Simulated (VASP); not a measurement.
LaSiO:

```
CELL_PARAMETERS angstrom
3.90523 0.00000 0.00000
-1.95261 3.38203 0.00000
0.00000 0.00000 3.82394
ATOMIC_POSITIONS crystal
La 0.00000 0.00000 0.50000
Si 0.66667 0.33333 0.00000
O 0.33333 0.66667 0.00000
```

The cell was generated, and may not be a known phase.

* Program: VASP 6.6.1
* Task: relaxation of cell and atoms
* Functional: PBE
* Potentials or basis: VASP PAW PBE potentials, release 64 (La, Si, O)
* Cutoff: 600 eV
* k mesh: 6 × 6 × 4
* Occupations: gaussian, width 0.1 eV
* Spin: no spin polarisation

At the start: pressure 7.3 GPa; volume 16.84 Å³/atom.

Task: Where does the relaxation end?

Result: Over 8 steps the energy falls by 54.7 meV/atom and the volume is 18.09 Å³/atom (+7.5 %); space group P-6m2 (No. 187, to 0.1 Å) before and after.

The path:
```
step  energy change (eV)  largest force (eV/Å)  pressure (GPa)  volume (Å³)
   1              0.0000                0.0000            7.34        50.51
   2             -0.1174                0.0000           -2.51        56.33
   3             -0.1236                0.0000           -0.94        55.16
   4             -0.1454                0.0000           -0.46        54.79
   5             -0.1631                0.0000            0.38        54.07
   6             -0.1634                0.0000            0.52        53.94
   7             -0.1637                0.0000           -0.39        54.51
   8             -0.1641                0.0000           -0.01        54.27
```

Final structure:
```xyz
3
Lattice="3.8518 0.0000 0.0000 -1.9259 3.3357 0.0000 0.0000 0.0000 4.2237" Properties=species:S:1:pos:R:3 pbc="T T T"
La    3.8518    0.0000    2.1118
Si    1.9259    1.1119    0.0000
O     0.0000    2.2238    0.0000
```

Caveat: the k points lie up to 0.37 Å⁻¹ apart in the final cell, too coarse for converged energies and pressures of a metal; an odd number of electrons without spin polarisation forces a metal; a magnetic or distorted state may lie lower.

The PBE cell relaxation behind this (3 atoms in its input) needed 3.3 min (wall time) on one MPI rank of Intel Xeon 8481C. Launch command: `mpirun -np 1 vasp_std > vasp.out`. The host was shared, so the time is rough.
